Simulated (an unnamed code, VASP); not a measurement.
Two plane-wave programs on CdS

```
Cd S
1.0
     5.15929    0.00000    0.00000
     0.00000    5.15929    0.00000
     0.00000    0.00000    5.48279
Cd S
2 2
Direct
  0.00000 0.50000 0.06879
  0.50000 0.00000 0.93121
  0.00000 0.00000 0.00000
  0.50000 0.50000 0.00000
```

Alike in both runs: functional PBE; k mesh 10 × 10 × 8; occupations gaussian, width 0.1 eV; no spin polarisation.

The unnamed code relaxed the structure, and its values are those at the end. VASP's run is a single point on that final structure, the one shown.

|  | VASP | unnamed code |
| --- | --- | --- |
| version | VASP 6.6.1 | unnamed code |
| potentials or method | VASP PAW PBE potentials, release 64 (Cd_sv_GW, S) | scalar-relativistic, plane waves, PAW |
| plane-wave cutoff (eV) | 630 | 420 |
| valence electrons in the cell | 52 | 52 |

The unnamed code gave:

- gap on the k mesh at the Fermi level (eV): none
- pressure (GPa): 0.0

Which values does VASP return?

gap on the k mesh at the Fermi level (eV): none; pressure (GPa): -0.1.

A gap of «none» marks a metal or a gap that the smearing closes. With one functional, cell and mesh, what is left measures potentials, basis and numerics.

How long it took:

|  | unnamed code | VASP |
| --- | --- | --- |
| wall time | 81 s | not given |
| run on | 1 thread | 1 core |
| processor | Intel Xeon 6975P-C (Granite Rapids) | Intel Xeon Platinum 8559C (Emerald Rapids) |
| launch command | `dft run input.yaml --threads 1 --pin off --max-ram 2560MiB --backend cpu --events-out ev --progress --plain --runs-dir out` | `mpirun -np 1 vasp_std > vasp.out` |

Each run was timed once on a host shared with other jobs, which can slow it. The unnamed code's time covers its whole relaxation, of 6 steps. The unnamed code was a development build. These times show the scale of the cost.
